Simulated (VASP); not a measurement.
# Fe (P-1) in VASP: single point with PBE

Aim: the single point of Fe with PBE.

All numbers are computed with VASP 6.6.1; they aren't measurements. Logs are shortened: lines on timing, memory, paths and dates and some standing lists are left out, and cuts for length are marked.

### Step 1. The cell of the first run

The typed cell holds 1 atom: a = 2.401 Å, b = 2.508 Å, c = 2.313 Å, α = 109.06°, β = 108.23°, γ = 115.69°.

### Step 2. Single point, PBE, collinear spin, ferromagnetic start

INCAR reads:

```
SYSTEM = Fe
  PREC = Accurate
  ENCUT = 520
  EDIFF = 1E-7
  ISMEAR = 0
  SIGMA = 0.1
  LREAL = .False.
  LASPH = .True.
  NELM = 150
  ALGO = Normal
  ISIF = 2
  LWAVE = .False.
  LCHARG = .False.
  ISPIN = 2
  MAGMOM = 4
  LORBIT = 11
  LMAXMIX = 4
  GGA = PE
  NBANDS = 14
```

KPOINTS reads:

```
Automatic mesh
0
Gamma
  8 8 8
  0 0 0
```

POSCAR reads:

```
Fe
1.0
   -1.4757593923      1.4145972485      1.2586413651
    1.4821712352     -1.5035262893      1.3539822488
    1.3156840536      1.3434509506     -1.3475704058
Fe
1
Direct
    0.0000000000      0.0000000000      0.0000000000
```

Potentials or basis: VASP PAW PBE potentials, release 64 (Fe).

On the command line:

```
cat potpaw_PBE.64/Fe/POTCAR > POTCAR
mpirun -np 1 vasp_std > vasp.out
```

OUTCAR:

```text
SYSTEM = Fe
   PREC = Accurate
   ENCUT = 520
   EDIFF = 1E-7
   ISMEAR = 0
   LREAL = .False.
   LASPH = .True.
   NELM = 150
   ISIF = 2
   ISPIN = 2
   LORBIT = 11
   GGA = PE

 ion  position               nearest neighbor table
   1  0.000  0.000  0.000-

  LATTYP: Found a triclinic cell.
 ALAT       =     2.4006518376
 B/A-ratio  =     1.5314699115
 C/A-ratio  =     0.9636559675
 COS(alpha) =     0.0020220442
 COS(beta)  =     0.3128197606
 COS(gamma) =     0.8133783513

  Lattice vectors:

 A1 = (   1.4757593923,  -1.4145972485,  -1.2586413651)
 A2 = (   0.1536634958,  -2.6691191583,  -2.5236945732)
 A3 = (   1.3156840536,   1.3434509506,  -1.3475704058)

Analysis of symmetry for initial positions (statically):
=====================================================================
 Subroutine PRICEL returns:
 Original cell was already a primitive cell.

 Routine SETGRP: Setting up the symmetry group for a
 triclinic supercell.

 Subroutine GETGRP returns: Found  2 space group operations
 (whereof  2 operations were pure point group operations)
 out of a pool of  2 trial point group operations.

The static configuration has the point symmetry S_2 .

Analysis of symmetry for dynamics (positions and initial velocities):
=====================================================================
 Subroutine PRICEL returns:
 Original cell was already a primitive cell.

 Routine SETGRP: Setting up the symmetry group for a
 triclinic supercell.

 Subroutine GETGRP returns: Found  2 space group operations
 (whereof  2 operations were pure point group operations)
 out of a pool of  2 trial point group operations.

The dynamic configuration has the point symmetry S_2 .

Analysis of structural, dynamic, and magnetic symmetry:
=====================================================================
 Subroutine PRICEL returns:
 Original cell was already a primitive cell.

 Routine SETGRP: Setting up the symmetry group for a
 triclinic supercell.

 Subroutine GETGRP returns: Found  2 space group operations
 (whereof  2 operations were pure point group operations)
 out of a pool of  2 trial point group operations.

The overall configuration has the point symmetry S_2 .

 Subroutine INISYM returns: Found  2 space group operations
 (whereof  2 operations are pure point group operations),
 and found     1 'primitive' translations

----------------------------------------------------------------------------------------

                                     Primitive cell

  volume of cell :      10.0358

  direct lattice vectors                    reciprocal lattice vectors
[... 118 lines left out ...]
  energy-cutoff  :      520.00
  volume of cell :       10.04
 maximum number of plane-waves:       280
 NGX is ok and might be reduce to    18
   NGX =  9   NGY =  9   NGZ =  9

 number of electron       7.9999999 magnetization       1.9846204

 Free energy of the ion-electron system (eV)
  ---------------------------------------------------
  ext. energy  EPLUGINS =         0.00000000
  ---------------------------------------------------
  free energy    TOTEN  =        -7.99934095 eV

  energy without entropy =       -7.99470456  energy(sigma->0) =       -7.99702276

 E-fermi :   7.3024     XC(G=0): -13.8231

 val. band max:        7.3005194136   @ k =  -0.3750   0.1250   0.5000
 cond. band min:       7.3035849673   @ k =  -0.1250  -0.3750   0.2500
 fundamental gap:      0.0030655536
 Fermi energy:         7.3023594384

 spin component 1

 k-point     1 :       0.0000    0.0000    0.0000
  band No.  band energies     occupation
      1      -1.9711      1.00000
      2       4.0211      1.00000
      3       4.3953      1.00000
      4       5.3443      1.00000
      5       6.1422      1.00000
      6       6.4548      1.00000
      7      30.5241      0.00000
      8      33.7804      0.00000
      9      35.4096      0.00000
     10      36.8934      0.00000
     11      39.4989      0.00000
     12      41.1577      0.00000
     13      42.7167      0.00000
     14      43.5916      0.00000
[... 379 lines left out ...]
      3       4.5945      1.00000
      4       6.3802      1.00000
      5       6.8392      1.00000
      6      12.2742      0.00000
      7      16.3041      0.00000
      8      19.1465      0.00000
      9      28.9624      0.00000
     10      36.3090      0.00000
     11      39.8328      0.00000
     12      45.4864      0.00000
     13      47.9909      0.00000
     14      51.3819      0.00000

 [... further k-points ...]

 spin component 2

 k-point     1 :       0.0000    0.0000    0.0000
  band No.  band energies     occupation
      1      -1.7738      1.00000
      2       5.4885      1.00000
      3       6.0015      1.00000
      4       7.3824      0.12890
      5       8.6223      0.00000
      6       9.0961      0.00000
      7      30.4502      0.00000
      8      33.6600      0.00000
      9      35.3030      0.00000
     10      37.3538      0.00000
     11      39.7378      0.00000
     12      42.1285      0.00000
     13      43.3223      0.00000
     14      44.1196      0.00000
[... 379 lines left out ...]
      3       5.9367      1.00000
      4       8.7658      0.00000
      5       9.1084      0.00000
      6      13.4469      0.00000
      7      17.2914      0.00000
      8      19.9024      0.00000
      9      29.4602      0.00000
     10      36.4733      0.00000
     11      40.0402      0.00000
     12      45.9339      0.00000
     13      48.6646      0.00000
     14      52.2061      0.00000

 [... further k-points ...]
[... 5 lines left out ...]
  --------------------------------------------------------------------------------------
  -------------------------------------------------------------------------------------
  Total        1.9355373      1.9886432      2.8826619      1.4192382      0.7182372      0.3420525
  in kB      309.0008687    317.4790221    460.2055782    226.5757670    114.6637331     54.6073268
  external PRESSURE =     362.2284897 kB  Pullay stress =       0.0000000 kB

 VOLUME and BASIS-vectors are now :
 -----------------------------------------------------------------------------
  energy-cutoff  :      520.00
  volume of cell :       10.04
      direct lattice vectors                 reciprocal lattice vectors
    -1.475759392  1.414597249  1.258641365     0.020635982  0.376525965  0.395522636
     1.482171235 -1.503526289  1.353982249     0.358435684  0.033152812  0.383005807
     1.315684054  1.343450951 -1.347570406     0.379415318  0.384988770  0.012173177

 POSITION                                       TOTAL-FORCE (eV/Angst)
 -----------------------------------------------------------------------------------
      0.00000      0.00000      0.00000        -0.000000     -0.000000     -0.000000
 -----------------------------------------------------------------------------------
    total drift:                                0.000000     -0.000000      0.000000

  FREE ENERGIE OF THE ION-ELECTRON SYSTEM (eV)
  ---------------------------------------------------
  free  energy   TOTEN  =        -7.9993409532 eV

  energy  without entropy=       -7.9947045637  energy(sigma->0) =       -7.99702276

 total charge

# of ion       s       p       d       tot
------------------------------------------
    1        0.548   0.661   6.376   7.586

 magnetization (x)

# of ion       s       p       d       tot
------------------------------------------
    1       -0.013  -0.055   2.027   1.959
```

stdout:

```text
POSCAR found type information on POSCAR Fe
 POSCAR found :  1 types and       1 ions
 scaLAPACK will be used
 LDA part: xc-table for (Slater+PW92), standard interpolation
 POSCAR, INCAR and KPOINTS ok, starting setup
 FFT: planning ... GRIDC
 FFT: planning ... GRID_SOFT
 FFT: planning ... GRID
 WAVECAR not read
 entering main loop
```

Wall time 44 s (1 thread of Intel Xeon Platinum 8488C (Sapphire Rapids), shared host); peak memory 0.17 GiB.

What came out:

```yaml
Free_energy: -7.9993 eV
Pressure: 36.2 GPa
Band_gap_on_the_k_mesh: zero (filled and empty bands overlap)
Net_moment: 1.98 μB per cell
Site_moments: Fe +1.96 μB
Valence_electrons_inside_the_program's_atomic_spheres: Fe 7.59
```

Levels at points of the mesh, in eV from the Fermi level:
Spin up:
```csv
k point,band 2,band 3,band 4,band 5,band 6,band 7,band 8,band 9
"(0.00, 0.00, 0.00)",-3.28,-2.91,-1.96,-1.16,-0.85,23.22,26.48,28.11
"(0.50, 0.00, 0.00)",-4.16,-1.13,-0.75,0.87,1.44,9.64,17.04,22.03
"(0.00, 0.50, 0.00)",-4.05,-1.16,-0.68,0.50,0.61,8.78,19.02,22.26
"(0.50, 0.50, 0.00)",-3.88,-1.06,-0.97,-0.66,0.21,6.80,20.97,25.25
"(0.00, 0.00, 0.50)",-3.44,-1.58,-1.35,1.00,1.23,9.38,18.91,23.12
"(0.50, 0.00, 0.50)",-4.20,-1.04,-0.57,0.58,0.64,8.68,16.90,23.95
"(0.00, 0.50, 0.50)",-4.32,-0.78,-0.50,0.06,0.39,8.11,18.35,23.34
"(0.50, 0.50, 0.50)",-5.69,-0.42,0.38,0.94,9.79,10.46,12.58,16.30
```
Spin down:
```tsv
k point	band 1	band 2	band 3	band 4	band 5	band 6	band 7	band 8
(0.00, 0.00, 0.00)	-9.08	-1.81	-1.30	0.08	1.32	1.79	23.15	26.36
(0.50, 0.00, 0.00)	-4.51	-2.61	1.32	1.61	1.69	2.71	10.88	17.25
(0.00, 0.50, 0.00)	-4.51	-2.57	0.78	1.30	1.82	2.55	9.99	19.14
(0.50, 0.50, 0.00)	-4.69	-2.50	-0.82	1.32	2.03	2.44	8.11	21.10
(0.00, 0.00, 0.50)	-4.51	-1.71	0.68	1.11	1.38	2.79	10.63	18.96
(0.50, 0.00, 0.50)	-4.55	-2.71	0.74	1.44	1.93	2.58	9.96	17.15
(0.00, 0.50, 0.50)	-4.59	-2.95	0.23	1.73	2.07	2.52	9.38	18.62
(0.50, 0.50, 0.50)	-4.12	-4.03	1.78	2.27	2.68	10.07	10.75	12.88
```

Caveat: the k points lie up to 0.43 Å⁻¹ apart.
